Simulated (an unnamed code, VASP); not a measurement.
Mg: VASP beside the unnamed code

```
Mg
1.0
     1.58987    0.91791    2.59584
    -1.58987    0.91791    2.59584
     0.00000   -1.83582    2.59584
Mg
1
Direct
  0.50000 0.50000 0.50000
```

Alike in both runs: functional r2SCAN; k mesh 21 × 21 × 21; occupations gaussian, width 0.1 eV; no spin polarisation.

The unnamed code relaxed the structure, and its values are those at the end. VASP's run is a single point on that final structure, the one shown.

|  | VASP | unnamed code |
| --- | --- | --- |
| version | VASP 6.6.1 | unnamed code |
| potentials or method | VASP PAW PBE potentials, release 64 (Mg) | scalar-relativistic, plane waves, PAW |
| plane-wave cutoff (eV) | 520 | 500 |
| valence electrons in the cell | 2 | 10 |

The unnamed code gave:

- gap on the k mesh at the Fermi level (eV): none
- pressure (GPa): 0.0

Question: What did VASP give for the same quantities?

Answer: gap on the k mesh at the Fermi level (eV): none; pressure (GPa): -0.3.

VASP's potentials were made for PBE, not for r2SCAN. A gap of «none» marks a metal or a gap that the smearing closes. VASP's potentials hold 2 valence electrons a cell and the unnamed code's 10, so a difference there can come from the potentials and not from the codes.
